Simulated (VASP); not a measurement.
LaSBr: single point with PBE+D3(BJ)

The system is LaSBr, a slab with vacuum.

```xyz
3
Lattice="4.6756 0.0000 0.0000 -2.3378 4.0492 0.0000 0.0000 0.0000 32.0000" Properties=species:S:1:pos:R:3 pbc="T T T"
La    0.0000    0.0000   16.2587
S     0.0000    2.6994   17.1795
Br    2.3378    1.3497   14.5618
```

This cell differs from its parent crystal: biaxial strain +0.070, then relaxed in part.

```
Program             : VASP 6.6.1
Task                : single point
Functional          : PBE
Dispersion          : D3(BJ)
Potentials or basis : VASP PAW PBE potentials, release 64 (La, S, Br)
Cutoff              : 400 eV
k mesh              : 6 × 6 × 1
Occupations         : gaussian, width 0.02 eV
Spin                : no spin polarisation
```

```json
{
 "Largest force": "0.011 eV/Å",
 "Band gap on the k mesh": "3.23 eV (least direct gap 3.26 eV)",
 "Dispersion energy per atom": "-0.161 eV"
}
```

Forces in eV/Å, atoms in the order of the input:
```
La   0.000  0.000 -0.004
S    0.000  0.000 -0.007
Br   0.000  0.000  0.011
```

Levels at points of the mesh, in eV from the valence-band top:
```csv
k point,band 9,band 10,band 11,band 12,band 13,band 14,band 15,band 16
"(0.00, 0.00, 0.00)",-1.89,-0.49,-0.49,-0.19,3.30,3.38,3.38,3.52
"(0.50, 0.00, 0.00)",-1.71,-0.56,-0.47,-0.03,3.28,3.31,3.35,3.40
```

It took 2.2 min on 1 thread of Intel(R) Xeon(R) Processor (Emerald Rapids), on a shared host, peak memory 0.51 GiB.

Caveat: the cell differs from its parent crystal (biaxial strain +0.070, then relaxed in part); spin-orbit coupling is left out, which moves the levels of the heavy elements.
